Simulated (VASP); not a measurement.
Runs of VASP 6.6.1 on Br. The structure is that of space group Cmce (No. 64), or close to it. The cells are those of the table. 

```csv
cell,gap on the mesh (eV),pressure (GPa),largest force (eV/Å)
"a = 6.011, b = 6.011, c = 9.316 Å, angles 90.0, 90.0, 48.1°, 4 atoms",1.32,-1.2,0.85
"a = 5.864, b = 5.864, c = 9.088 Å, angles 90.0, 90.0, 48.1°, 4 atoms",(a),-0.5,0.33
"a = 5.788, b = 5.788, c = 8.970 Å, angles 90.0, 90.0, 48.1°, 4 atoms",1.61,0.0,-
"a = 5.938, b = 5.938, c = 9.203 Å, angles 90.0, 90.0, 48.1°, 4 atoms",(b),-0.9,0.61
```

Alike in all rows: task single point; level revPBE; potentials or basis VASP PAW PBE potentials, release 64 (Br); no spin polarisation; k mesh 7 × 7 × 4; cutoff (eV) 520; smearing fermi-dirac 0.05 eV.

Q: Fill in the values left out.

A: (a) 1.51; (b) 1.41.

Caveats: this functional lacks dispersion, which holds the molecules together, so the pressure and a relaxed volume are unreliable; the PAW data sets were made with another functional, which shifts forces and pressure a little.

A k mesh can miss the band edges, and the runs leave out spin-orbit coupling on Br.

Cost: 4 timed runs behind this (revPBE single point; inputs of 4 atoms) needed 2.6 to 3.1 min of wall time each, on one MPI rank of Intel Xeon 6975P-C (Granite Rapids). Launch command: `mpirun -np 1 vasp_std > vasp.out`. The hosts were shared with other jobs, which can slow a run.
